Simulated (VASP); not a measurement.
# Mg (P6_3/mmc) in VASP: single point with r2SCAN+rVV10

Aim: the single point of Mg with r2SCAN+rVV10.

All numbers are computed with VASP 6.6.1; they aren't measurements. Logs are shortened: lines on timing, memory, paths and dates and some standing lists are left out, and cuts for length are marked.

## (1) The cell of the first run

Symmetry: P6_3/mmc, No. 194, hexagonal system. The conventional cell has a = 3.190 Å, b = 3.190 Å, c = 5.100 Å, α = 90.00°, β = 90.00°, γ = 120.00°. Within 4.1 Å of Mg (site symmetry -6m2) lie 12 Mg at 3.15 to 3.19 Å.

## (2) Single point, r2SCAN+rVV10

File POSCAR:

```
Mg
1.0
    3.1899098327      0.0000000000      0.0000000000
   -1.5949549163      2.7625429509      0.0000000000
    0.0000000000      0.0000000000      5.0998535298
Mg
2
Direct
    0.3333333333      0.6666666667      0.2500000000
    0.6666666667      0.3333333333      0.7500000000
```

File INCAR.step1:

```
  ALGO = Normal
  EDIFF = 1E-5
  ENCUT = 660
  GGA = PE
  GGA_COMPAT = F
  ISMEAR = 0
  LASPH = T
  LCHARG = F
  LREAL = F
  LWAVE = T
  NBANDS = 9
  NELM = 120
  PREC = Accurate
  SIGMA = 0.1
```

File INCAR.step2:

```
  ALGO = Normal
  BPARAM = 11.95
  CPARAM = 0.0093
  EDIFF = 1E-6
  ENCUT = 660
  GGA_COMPAT = F
  ISIF = 2
  ISMEAR = 0
  ISTART = 1
  IVDW_NL = 2
  LASPH = T
  LCHARG = F
  LMIXTAU = T
  LREAL = F
  LUSE_VDW = T
  LWAVE = F
  METAGGA = R2SCAN
  NBANDS = 9
  NELM = 120
  PREC = Accurate
  SIGMA = 0.1
```

File KPOINTS:

```
k-points
0
Gamma
  15 15 8
```

Potentials or basis: VASP PAW PBE potentials, release 64 (Mg).

Run with:

```sh
$ cat potpaw_PBE.64/Mg/POTCAR > POTCAR
$ cp INCAR.step1 INCAR
$ mpirun -np 1 vasp_std > vasp.out
$ cp INCAR.step2 INCAR
$ mpirun -np 1 vasp_std > vasp.out
```

OUTCAR:

```text
BPARAM = 11.95
   EDIFF = 1E-6
   ENCUT = 660
   ISIF = 2
   ISMEAR = 0
   ISTART = 1
   IVDW_NL = 2
   LASPH = T
   LREAL = F
   METAGGA = R2SCAN
   NELM = 120
   PREC = Accurate

 ion  position               nearest neighbor table
   1  0.333  0.667  0.250-   2 3.15   2 3.15   2 3.15   2 3.15   2 3.15   2 3.15
   2  0.667  0.333  0.750-   1 3.15   1 3.15   1 3.15   1 3.15   1 3.15   1 3.15

  LATTYP: Found a hexagonal cell.
 ALAT       =     3.1899098327
 C/A-ratio  =     1.5987453556

  Lattice vectors:

 A1 = (   3.1899098327,   0.0000000000,   0.0000000000)
 A2 = (  -1.5949549163,   2.7625429509,   0.0000000000)
 A3 = (   0.0000000000,   0.0000000000,   5.0998535298)

Analysis of symmetry for initial positions (statically):
=====================================================================
 Subroutine PRICEL returns:
 Original cell was already a primitive cell.

 Routine SETGRP: Setting up the symmetry group for a
 hexagonal supercell.

 Subroutine GETGRP returns: Found 24 space group operations
 (whereof 12 operations were pure point group operations)
 out of a pool of 24 trial point group operations.

The static configuration has the point symmetry D_3d.
 The point group associated with its full space group is D_6h.

Analysis of symmetry for dynamics (positions and initial velocities):
=====================================================================
 Subroutine PRICEL returns:
 Original cell was already a primitive cell.

 Routine SETGRP: Setting up the symmetry group for a
 hexagonal supercell.

 Subroutine GETGRP returns: Found 24 space group operations
 (whereof 12 operations were pure point group operations)
 out of a pool of 24 trial point group operations.

The dynamic configuration has the point symmetry D_3d.
 The point group associated with its full space group is D_6h.

 Subroutine INISYM returns: Found 24 space group operations
 (whereof 12 operations are pure point group operations),
 and found     1 'primitive' translations

----------------------------------------------------------------------------------------

                                     Primitive cell

  volume of cell :      44.9413

  direct lattice vectors                    reciprocal lattice vectors
[... 85 lines left out ...]
   ENCUT  =  660.0 eV  48.51 Ry    6.96 a.u.   6.68  6.68 10.68*2*pi/ulx,y,z
   NELM   =    120;   NELMIN=  2; NELMDL=  0     # of ELM steps
   EDIFF  = 0.1E-05   stopping-criterion for ELM
   LREAL  =      F    real-space projection
   EDIFFG = 0.1E-04   stopping-criterion for IOM
   NSW    =      0    number of steps for IOM
   IBRION =     -1    ionic relax: 0-MD 1-quasi-New 2-CG
   NFREE  =      0    steps in history (QN), initial steepest desc. (CG)
   ISIF   =      2    stress and relaxation
   ISYM   =      2    0-nonsym 1-usesym 2-fastsym
   POTIM  = 0.5000    time-step for ionic-motion
   TEBEG  =    0.0;   TEEND  =   0.0 temperature during run
   PSTRESS=    0.0 pullay stress
   NELECT =       4.0000    total number of electrons
   NUPDOWN=      -1.0000    fix difference up-down
   EMIN   =  10.00;   EMAX   =-10.00  energy-range for DOS
   EFERMI =   0.00;   METHOD = LEGACY
   ISMEAR =     0;   SIGMA  =   0.10  broadening in eV -4-tet -1-fermi 0-gaus
   EFERMI_NEDOS =   21; number of points for ismear=-14 and -15
   IALGO  =     38    algorithm
   IMIX   =      4    mixing-type and parameters
     AMIX     =   0.40;   BMIX     =  1.00
     AMIX_MAG =   1.60;   BMIX_MAG =  1.00
  volume/ion in A,a.u.               =      22.47       151.64
  Fermi-wavevector in a.u.,A,eV,Ry     =   0.730937  1.381270  7.269164  0.534268
  Thomas-Fermi vector in A             =   1.823030
   LORBIT       =      0    0 simple, 1 ext, 2 COOP (PROOUT), +10 PAW based schemes
   METAGGA = R2SCAN    functional components
   LHFCALC =     F    Hartree Fock is set to
   AEXX    =    0.0000 exact exchange contribution
   IVDW_NL    =     2    kernel type
   BPARAM     =11.9500
   IVDW    =     0    specifies the selected vdW correction
   LEPSILON=     F    determine dielectric tensor
   LRPA    =     F    only Hartree local field effects (RPA)
 non-spin polarized calculation
 Gauss-broadening in eV      SIGMA  =   0.10
  energy-cutoff  :      660.00
  volume of cell :       44.94
 maximum number of plane-waves:      1763
 NGX is ok and might be reduce to    28

 number of electron       4.0000000 magnetization

 Free energy of the ion-electron system (eV)
  ---------------------------------------------------
  ext. energy  EPLUGINS =         0.00000000
  ---------------------------------------------------
  free energy    TOTEN  =        -8.06119424 eV

  energy without entropy =       -8.05740717  energy(sigma->0) =       -8.05930070

 E-fermi :   2.7483     XC(G=0):  -9.1159

 val. band max:        2.7307704256   @ k =   0.1333   0.1333   0.0000
 cond. band min:       2.8086742550   @ k =   0.2000   0.0667   0.0000
 fundamental gap:      0.0779038294
 Fermi energy:         2.7482938217

 k-point     1 :       0.0000    0.0000    0.0000
  band No.  band energies     occupation
      1      -4.7352      2.00000
      2       0.8981      2.00000
      3       1.7030      2.00000
      4      14.4036      0.00000
      5      14.4036      0.00000
      6      14.5674      0.00000
      7      14.5674      0.00000
      8      15.5398      0.00000
      9      17.2436      0.00000
[... 265 lines left out ...]
 k-point    24 :       0.4000    0.2000    0.0000
  band No.  band energies     occupation
      1       0.8934      2.00000
      2       1.0620      2.00000
      3       4.7012      0.00000
      4       6.1900      0.00000
      5       6.5092      0.00000
      6       7.0002      0.00000
      7       8.7499      0.00000
      8      10.3109      0.00000
      9      11.8667      0.00000

 [... further k-points ...]
[... 5 lines left out ...]
  --------------------------------------------------------------------------------------
  -------------------------------------------------------------------------------------
  Total       -0.0833921     -0.0833921     -0.0865184     -0.0000000      0.0000000      0.0000000
  in kB       -2.9729704     -2.9729704     -3.0844223     -0.0000000      0.0000000      0.0000000
  external PRESSURE =      -3.0101211 kB  Pullay stress =       0.0000000 kB

 VOLUME and BASIS-vectors are now :
 -----------------------------------------------------------------------------
  energy-cutoff  :      660.00
  volume of cell :       44.94
      direct lattice vectors                 reciprocal lattice vectors
     3.189909833  0.000000000  0.000000000     0.313488485  0.180992661  0.000000000
    -1.594954916  2.762542951  0.000000000     0.000000000  0.361985322  0.000000000
     0.000000000  0.000000000  5.099853530     0.000000000  0.000000000  0.196084063

 POSITION                                       TOTAL-FORCE (eV/Angst)
 -----------------------------------------------------------------------------------
     -0.00000      1.84170      1.27496        -0.000000     -0.000000      0.000000
      1.59495      0.92085      3.82489         0.000000      0.000000      0.000000
 -----------------------------------------------------------------------------------
    total drift:                               -0.000000      0.000000     -0.000000

  FREE ENERGIE OF THE ION-ELECTRON SYSTEM (eV)
  ---------------------------------------------------
  free  energy   TOTEN  =        -8.0611942407 eV

  energy  without entropy=       -8.0574071655  energy(sigma->0) =       -8.05930070
```

OUTCAR.step1:

```text
EDIFF = 1E-5
   ENCUT = 660
   GGA = PE
   ISMEAR = 0
   LASPH = T
[... 512 lines left out ...]
 -----------------------------------------------------------------------------------
     -0.00000      1.84170      1.27496         0.000000     -0.000000      0.000000
      1.59495      0.92085      3.82489        -0.000000      0.000000      0.000000
 -----------------------------------------------------------------------------------
    total drift:                               -0.000000      0.000000     -0.000000

  FREE ENERGIE OF THE ION-ELECTRON SYSTEM (eV)
  ---------------------------------------------------
  free  energy   TOTEN  =        -3.0135950418 eV

  energy  without entropy=       -3.0088209461  energy(sigma->0) =       -3.01120799
```

OSZICAR.step1:

```text
N       E                     dE             d eps       ncg     rms          rms(c)
DAV:   1     0.344112190173E+00    0.34411E+00   -0.14652E+03  2430   0.381E+02
DAV:   2    -0.297474616363E+01   -0.33189E+01   -0.31958E+01  3270   0.304E+01
DAV:   3    -0.302715257956E+01   -0.52406E-01   -0.51538E-01  3138   0.317E+00
DAV:   4    -0.302733121518E+01   -0.17864E-03   -0.17861E-03  3127   0.179E-01
DAV:   5    -0.302733185002E+01   -0.63484E-06   -0.63481E-06  3025   0.109E-02    0.961E-01
DAV:   6    -0.302106827263E+01    0.62636E-02   -0.55499E-04  2873   0.194E-01    0.615E-01
DAV:   7    -0.301358466226E+01    0.74836E-02   -0.21462E-03  2550   0.336E-01    0.337E-02
DAV:   8    -0.301359614318E+01   -0.11481E-04   -0.14997E-05  3359   0.240E-02    0.758E-03
DAV:   9    -0.301359504181E+01    0.11014E-05   -0.11984E-06  1477   0.537E-03
   1 F= -.30135950E+01 E0= -.30112080E+01  d E =-.477410E-02
```

Run time: 5.2 min. Hardware: 1 thread of Intel Xeon 8481C, shared host; peak memory 0.39 GiB.

What came out:

| Quantity | Value |
| --- | --- |
| Free energy | -8.0612 eV |
| Pressure | -0.3 GPa |
| Band gap on the k mesh | zero (bands 2 and 3 overlap by 1.96 eV) |

Caveat: the PAW data sets were made with another functional, which shifts forces and pressure a little.

The gap in the log of VASP goes by the Fermi energy; the results here count the filled bands.